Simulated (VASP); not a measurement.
**IrPt: single point with r2SCAN**

The system is IrPt, a slab with vacuum.

```
CELL_PARAMETERS angstrom
2.78485 0.00000 0.00000
-1.39243 2.41175 0.00000
0.00000 0.00000 12.74955
ATOMIC_POSITIONS crystal
Ir 0.00000 0.00000 0.23530
Ir 0.66667 0.33333 0.58823
Pt 0.33333 0.66667 0.41177
Pt 0.00000 0.00000 0.76470
```

```
Program             : VASP 6.6.1
Task                : single point
Functional          : r2SCAN
Potentials or basis : VASP PAW PBE potentials, release 64 (Ir, Pt)
Cutoff              : 440 eV
k mesh              : 7 × 7 × 1
Occupations         : fermi-dirac, width 0.05 eV
Spin                : no spin polarisation
```

| Property | Result |
| --- | --- |
| Largest force | 0.832 eV/Å |
| Band gap on the k mesh | zero (bands 19 and 20 overlap by 1.51 eV) |

Forces in eV/Å, atoms in the order of the input:
```
Ir   0.000  0.000  0.832
Ir   0.000  0.000 -0.749
Pt   0.000  0.000 -0.033
Pt   0.000  0.000 -0.051
```

Levels at points of the mesh, in eV from the Fermi level:
| k point | band 15 | band 16 | band 17 | band 18 | band 19 | band 20 | band 21 | band 22 | band 23 | band 24 |
| --- | --- | --- | --- | --- | --- | --- | --- | --- | --- | --- |
| (0.00, 0.00, 0.00) | -2.66 | -1.57 | -1.57 | -1.24 | -1.24 | -0.23 | -0.13 | -0.13 | 0.41 | 0.45 |

Run time: 2.1 min on 1 thread of Intel Xeon 8481C (shared host), peak memory 0.2 GiB.

Caveat: the k points lie up to 0.37 Å⁻¹ apart, too coarse for converged energies and pressures of a metal; the PAW data sets were made with another functional, which shifts forces and pressure a little; spin-orbit coupling is left out, which moves the levels of the heavy elements.
